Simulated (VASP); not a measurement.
# H4C16Cl3 in VASP: a series of runs

The runs below take H4C16Cl3 through single point, with PBE.

Everything below comes from runs of VASP 6.6.1. Logs are shortened: lines on timing, memory, paths and dates and some standing lists are left out, and cuts for length are marked.

### 1 The cell of the first run

The cell holds a slab with vacuum, 23 atoms: a = 5.049 Å, b = 5.049 Å, c = 18.486 Å, α = 90.00°, β = 90.00°, γ = 60.00°.

### 2 Single point, PBE

File INCAR:

```
ALGO = Normal
EDIFF = 1E-6
ENCUT = 520
GGA = PE
GGA_COMPAT = False
ISIF = 2
ISMEAR = -1
LASPH = True
LCHARG = False
LREAL = False
LWAVE = False
NBANDS = 62
NELM = 120
NELMDL = -8
PREC = Accurate
SIGMA = 0.02
```

File KPOINTS:

```
k-points
0
Gamma
  3 3 1
```

File POSCAR:

```
H4C16Cl3
1.0
    5.0487420986      0.0000000000      0.0000000000
    2.5243710493      4.3723389146      0.0000000000
    0.0000000000      0.0000000000     18.4864260000
H C Cl
4 16 3
Direct
    0.1666666667      0.1666666667      0.0540937000
    0.6666666667      0.1666666667      0.0540937000
    0.1666666667      0.6666666667      0.0540937000
    0.6666666667      0.6666666667      0.0540937000
    0.1666666667      0.1666666667      0.1135969000
    0.6666666667      0.1666666667      0.1135969000
    0.1666666667      0.6666666667      0.1135969000
    0.6666666667      0.6666666667      0.1135969000
   -0.1666666667      0.3333333333      0.1414706000
    0.3333333333      0.3333333333      0.1414706000
   -0.1666666667      0.8333333333      0.1414706000
    0.3333333333      0.8333333333      0.1414706000
   -0.1635321281      0.3270642563      0.2263497780
    0.3333333333      0.3333333333      0.2262269877
   -0.1635321281      0.8364678719      0.2263497780
    0.3270642563      0.8364678719      0.2263497780
    0.0000000000      0.0000000000      0.2506722679
    0.5008293760     -0.0016587521      0.2518783795
   -0.0016587521      0.5008293760      0.2518783795
    0.5008293760      0.5008293760      0.2518783795
    0.4999727367      0.0000545265      0.3495218147
    0.0000545265      0.4999727367      0.3495218147
    0.4999727367      0.4999727367      0.3495218147
```

Potentials or basis: VASP PAW PBE potentials, release 64 (H, C, Cl).

Started as:

```console
$ cat potpaw_PBE.64/H/POTCAR potpaw_PBE.64/C/POTCAR potpaw_PBE.64/Cl/POTCAR > POTCAR
$ mpirun -np 1 vasp_std > vasp.out
```

OUTCAR:

```text
EDIFF = 1E-6
   ENCUT = 520
   GGA = PE
   ISIF = 2
   ISMEAR = -1
   LASPH = True
   LREAL = False
   NELM = 120
   NELMDL = -8
   PREC = Accurate

 ion  position               nearest neighbor table
   1  0.167  0.167  0.054-   5 1.10
   2  0.667  0.167  0.054-   6 1.10
   3  0.167  0.667  0.054-   7 1.10
   4  0.667  0.667  0.054-   8 1.10
   5  0.167  0.167  0.114-   1 1.10  10 1.55   9 1.55  12 1.55
   6  0.667  0.167  0.114-   2 1.10   9 1.55  10 1.55  11 1.55
   7  0.167  0.667  0.114-   3 1.10  12 1.55  11 1.55  10 1.55
   8  0.667  0.667  0.114-   4 1.10  11 1.55  12 1.55   9 1.55
   9  0.833  0.333  0.141-   6 1.55   5 1.55   8 1.55  13 1.57
  10  0.333  0.333  0.141-   5 1.55   6 1.55   7 1.55  14 1.57
  11  0.833  0.833  0.141-   8 1.55   7 1.55   6 1.55  15 1.57
  12  0.333  0.833  0.141-   7 1.55   8 1.55   5 1.55  16 1.57
  13  0.836  0.327  0.226-  17 1.50  19 1.54  20 1.54   9 1.57
  14  0.333  0.333  0.226-  19 1.54  20 1.54  18 1.54  10 1.57
  15  0.836  0.836  0.226-  17 1.50  18 1.54  19 1.54  11 1.57
  16  0.327  0.836  0.226-  17 1.50  18 1.54  20 1.54  12 1.57
  17  0.000  0.000  0.251-  15 1.50  16 1.50  13 1.50
  18  0.501  0.998  0.252-  14 1.54  16 1.54  15 1.54  21 1.81
  19  0.998  0.501  0.252-  14 1.54  13 1.54  15 1.54  22 1.81
  20  0.501  0.501  0.252-  14 1.54  13 1.54  16 1.54  23 1.81
  21  0.500  0.000  0.350-  18 1.81  22 2.52  23 2.52  22 2.52  23 2.52
  22  0.000  0.500  0.350-  19 1.81  23 2.52  21 2.52  23 2.52  21 2.52
  23  0.500  0.500  0.350-  20 1.81  22 2.52  21 2.52  22 2.52  21 2.52

  LATTYP: Found a hexagonal cell.
 ALAT       =     5.0487420986
 C/A-ratio  =     3.6615904791

  Lattice vectors:

 A1 = (  -2.5243710493,  -4.3723389146,   0.0000000000)
 A2 = (   5.0487420986,   0.0000000000,   0.0000000000)
 A3 = (   0.0000000000,   0.0000000000,  18.4864260000)

Analysis of symmetry for initial positions (statically):
=====================================================================
 Subroutine PRICEL returns:
 Original cell was already a primitive cell.

 Routine SETGRP: Setting up the symmetry group for a
 hexagonal supercell.

 Subroutine GETGRP returns: Found  6 space group operations
 (whereof  6 operations were pure point group operations)
 out of a pool of 24 trial point group operations.

The static configuration has the point symmetry C_3v.

Analysis of symmetry for dynamics (positions and initial velocities):
=====================================================================
 Subroutine PRICEL returns:
 Original cell was already a primitive cell.

 Routine SETGRP: Setting up the symmetry group for a
 hexagonal supercell.

 Subroutine GETGRP returns: Found  6 space group operations
 (whereof  6 operations were pure point group operations)
 out of a pool of 24 trial point group operations.

The dynamic configuration has the point symmetry C_3v.

 Subroutine INISYM returns: Found  6 space group operations
 (whereof  6 operations are pure point group operations),
 and found     1 'primitive' translations

----------------------------------------------------------------------------------------

                                     Primitive cell

  volume of cell :     408.0844

  direct lattice vectors                    reciprocal lattice vectors
     5.048742099  0.000000000  0.000000000     0.198069139 -0.114355271  0.000000000
     2.524371049  4.372338915  0.000000000     0.000000000  0.228710541  0.000000000
     0.000000000  0.000000000 18.486426000     0.000000000  0.000000000  0.054093744

  length of vectors
     5.048742099  5.048742099 18.486426000     0.228710541  0.228710541  0.054093744

  position of ions in fractional coordinates (direct lattice)
     0.166666667  0.166666667  0.054093700
     0.666666667  0.166666667  0.054093700
     0.166666667  0.666666667  0.054093700
     0.666666667  0.666666667  0.054093700
     0.166666667  0.166666667  0.113596900
     0.666666667  0.166666667  0.113596900
[... 15 lines left out ...]
     0.000054527  0.499972737  0.349521815
     0.499972737  0.499972737  0.349521815

  ion indices of the primitive-cell ions
   primitive index   ion index
                 1           1
                 2           2
                 3           3
                 4           4
                 5           5
                 6           6
[... 15 lines left out ...]
                22          22
                23          23

----------------------------------------------------------------------------------------

 KPOINTS: k-points

Automatic generation of k-mesh.
 Grid dimensions read from file:
 generate k-points for:    3    3    1

 Generating k-lattice:

  Cartesian coordinates                     Fractional coordinates (reciprocal lattice)
     0.066023046 -0.038118424  0.000000000     0.333333333  0.000000000  0.000000000
     0.000000000  0.076236847  0.000000000     0.000000000  0.333333333  0.000000000
     0.000000000  0.000000000  0.054093744     0.000000000  0.000000000  1.000000000

  Length of vectors
     0.076236847  0.076236847  0.054093744

  Shift w.r.t. Gamma in fractional coordinates (k-lattice)
     0.000000000  0.000000000  0.000000000

 Subroutine IBZKPT returns following result:
 ===========================================

 Found      3 irreducible k-points:

 Following reciprocal coordinates:
            Coordinates               Weight
  0.000000  0.000000  0.000000      1.000000
  0.333333 -0.000000  0.000000      6.000000
 -0.333333  0.333333  0.000000      2.000000
   k-points           NKPTS =      3   k-points in BZ     NKDIM =      3   number of bands    NBANDS=     62
   number of dos      NEDOS =    301   number of ions     NIONS =     23
   total plane-waves  NPLWV = 224000
   dimension x,y,z NGX =    40 NGY =   40 NGZ =  140
   dimension x,y,z NGXF=    80 NGYF=   80 NGZF=  280
   ions per type =               4  16   3
   NGX,Y,Z   is equivalent  to a cutoff of  13.17, 13.17, 12.59 a.u.
   NGXF,Y,Z  is equivalent  to a cutoff of  26.34, 26.34, 25.18 a.u.
 SYSTEM =  unknown system
   PREC   = accura    normal or accurate (medium, high low for compatibility)
   ISTART =      0    job   : 0-new  1-cont  2-samecut
   ICHARG =      2    charge: 1-file 2-atom 10-const
   ISPIN  =      1    spin polarized calculation?
   LNONCOLLINEAR =      F non collinear calculations
   LSORBIT =      F    spin-orbit coupling
   LASPH  =      T    aspherical Exc in radial PAW
   ENCUT  =  520.0 eV  38.22 Ry    6.18 a.u.   9.39  9.39 34.37*2*pi/ulx,y,z
   NELM   =    120;   NELMIN=  2; NELMDL= -8     # of ELM steps
   EDIFF  = 0.1E-05   stopping-criterion for ELM
   LREAL  =      F    real-space projection
   EDIFFG = 0.1E-04   stopping-criterion for IOM
   NSW    =      0    number of steps for IOM
   IBRION =     -1    ionic relax: 0-MD 1-quasi-New 2-CG
   NFREE  =      0    steps in history (QN), initial steepest desc. (CG)
   ISIF   =      2    stress and relaxation
   ISYM   =      2    0-nonsym 1-usesym 2-fastsym
   POTIM  = 0.5000    time-step for ionic-motion
   TEBEG  =    0.0;   TEEND  =   0.0 temperature during run
   PSTRESS=    0.0 pullay stress
   NELECT =      89.0000    total number of electrons
   NUPDOWN=      -1.0000    fix difference up-down
   EMIN   =  10.00;   EMAX   =-10.00  energy-range for DOS
   EFERMI =   0.00;   METHOD = LEGACY
   ISMEAR =    -1;   SIGMA  =   0.02  broadening in eV -4-tet -1-fermi 0-gaus
   EFERMI_NEDOS =   21; number of points for ismear=-14 and -15
   IALGO  =     38    algorithm
   IMIX   =      4    mixing-type and parameters
     AMIX     =   0.40;   BMIX     =  1.00
     AMIX_MAG =   1.60;   BMIX_MAG =  1.00
  volume/ion in A,a.u.               =      17.74       119.73
  Fermi-wavevector in a.u.,A,eV,Ry     =   0.985420  1.862174 13.211981  0.971053
  Thomas-Fermi vector in A             =   2.116726
   LORBIT       =      0    0 simple, 1 ext, 2 COOP (PROOUT), +10 PAW based schemes
   GGA     = PE    functional components
   LHFCALC =     F    Hartree Fock is set to
   AEXX    =    0.0000 exact exchange contribution
   IVDW    =     0    specifies the selected vdW correction
   LEPSILON=     F    determine dielectric tensor
   LRPA    =     F    only Hartree local field effects (RPA)
 non-spin polarized calculation
  energy-cutoff  :      520.00
  volume of cell :      408.08
 maximum number of plane-waves:     11049
 NGX is ok and might be reduce to    40
   NGX = 19   NGY = 19   NGZ = 69

 number of electron      88.9999992 magnetization

 Free energy of the ion-electron system (eV)
  ---------------------------------------------------
  ext. energy  EPLUGINS =         0.00000000
  ---------------------------------------------------
  free energy    TOTEN  =      -158.62719793 eV

  energy without entropy =     -158.60998287  energy(sigma->0) =     -158.61859040

 E-fermi :   1.7678     XC(G=0):  -5.3061

 val. band max:        1.7359588367   @ k =   0.3333  -0.0000   0.0000
 cond. band min:       1.7888703451   @ k =  -0.3333   0.3333   0.0000
 fundamental gap:      0.0529115084
 Fermi energy:         1.7677563277

 k-point     1 :       0.0000    0.0000    0.0000
  band No.  band energies     occupation
      1     -20.3203      2.00000
      2     -18.5498      2.00000
      3     -16.2651      2.00000
      4     -15.9062      2.00000
      5     -15.9062      2.00000
      6     -14.8624      2.00000
[... 48 lines left out ...]
     55       6.0909      0.00000
     56       6.3813      0.00000

 k-point     2 :       0.3333   -0.0000    0.0000
  band No.  band energies     occupation
      1     -19.6830      2.00000
      2     -18.0716      2.00000
      3     -17.6333      2.00000
      4     -16.3332      2.00000
      5     -16.2289      2.00000
      6     -15.7208      2.00000
[... 48 lines left out ...]
     55       6.7771      0.00000
     56       6.9581      0.00000

 k-point     3 :      -0.3333    0.3333    0.0000
  band No.  band energies     occupation
      1     -18.6682      2.00000
      2     -18.5267      2.00000
      3     -17.9504      2.00000
      4     -16.9748      2.00000
      5     -16.8872      2.00000
      6     -16.0008      2.00000
[... 48 lines left out ...]
     55       7.1613      0.00000
     56       7.3047      0.00000
 [bands above 56 left out]

------------------------ aborting loop because EDIFF is reached ----------------------------------------

  FORCE on cell =-STRESS in cart. coord.  units (eV):
  Direction    XX          YY          ZZ          XY          YZ          ZX
  --------------------------------------------------------------------------------------
  -------------------------------------------------------------------------------------
  Total       20.1940485     20.1940485     -1.2968006     -0.0000000      0.0000000      0.0000000
  in kB       79.2837194     79.2837194     -5.0913602     -0.0000000      0.0000000      0.0000000
  external PRESSURE =      51.1586929 kB  Pullay stress =       0.0000000 kB

 VOLUME and BASIS-vectors are now :
 -----------------------------------------------------------------------------
  energy-cutoff  :      520.00
  volume of cell :      408.08
      direct lattice vectors                 reciprocal lattice vectors
     5.048742099  0.000000000  0.000000000     0.198069139 -0.114355271  0.000000000
     2.524371049  4.372338915  0.000000000     0.000000000  0.228710541  0.000000000
     0.000000000  0.000000000 18.486426000     0.000000000  0.000000000  0.054093744

 POSITION                                       TOTAL-FORCE (eV/Angst)
 -----------------------------------------------------------------------------------
      1.26219      0.72872      1.00000         0.023266      0.013433     -0.169530
      3.78656      0.72872      1.00000        -0.023266      0.013433     -0.169530
      2.52437      2.91489      1.00000        -0.000000     -0.026865     -0.169530
      5.04874      2.91489      1.00000        -0.000000      0.000000     -0.350258
      1.26219      0.72872      2.10000        -0.084804     -0.048962      1.263194
      3.78656      0.72872      2.10000         0.084804     -0.048962      1.263194
[... 15 lines left out ...]
      1.26239      2.18605      6.46141        -0.000729      0.000421     -0.052701
      3.78635      2.18605      6.46141         0.000729      0.000421     -0.052701
 -----------------------------------------------------------------------------------
    total drift:                                0.000001      0.000000     -0.000060

  FREE ENERGIE OF THE ION-ELECTRON SYSTEM (eV)
  ---------------------------------------------------
  free  energy   TOTEN  =      -158.6271979286 eV

  energy  without entropy=     -158.6099828746  energy(sigma->0) =     -158.61859040
```

Run time: 9.5 min. Hardware: 1 thread of AMD EPYC 7R13, shared host; peak memory 0.48 GiB.

What came out:

* Free energy: -158.6272 eV
* Largest force: 1.267 eV/Å
* Band gap on the k mesh: zero (an odd number of electrons rules out a gap without spin polarisation)

Forces on the atoms (eV/Å):
```
H    0.023  0.013 -0.170
H   -0.023  0.013 -0.170
H    0.000 -0.027 -0.170
H    0.000  0.000 -0.350
C   -0.085 -0.049  1.263
C    0.085 -0.049  1.263
C    0.000  0.098  1.263
C    0.000  0.000  0.879
C    0.000  0.383 -1.028
C    0.000  0.000 -0.850
C   -0.331 -0.191 -1.028
C    0.331 -0.191 -1.028
C    0.000  0.023  0.009
C    0.000  0.000  0.001
C   -0.020 -0.012  0.009
C    0.020 -0.012  0.009
C    0.000  0.000  0.018
C    0.000 -0.005  0.079
C   -0.004  0.002  0.079
C    0.004  0.002  0.079
Cl   0.000 -0.001 -0.053
Cl  -0.001  0.000 -0.053
Cl   0.001  0.000 -0.053
```

Caveat: the k points lie up to 0.48 Å⁻¹ apart, too coarse for converged energies and pressures of a metal; an odd number of electrons without spin polarisation forces a metal; a magnetic or distorted state may lie lower.

(Part 1 of 2 ends here.)
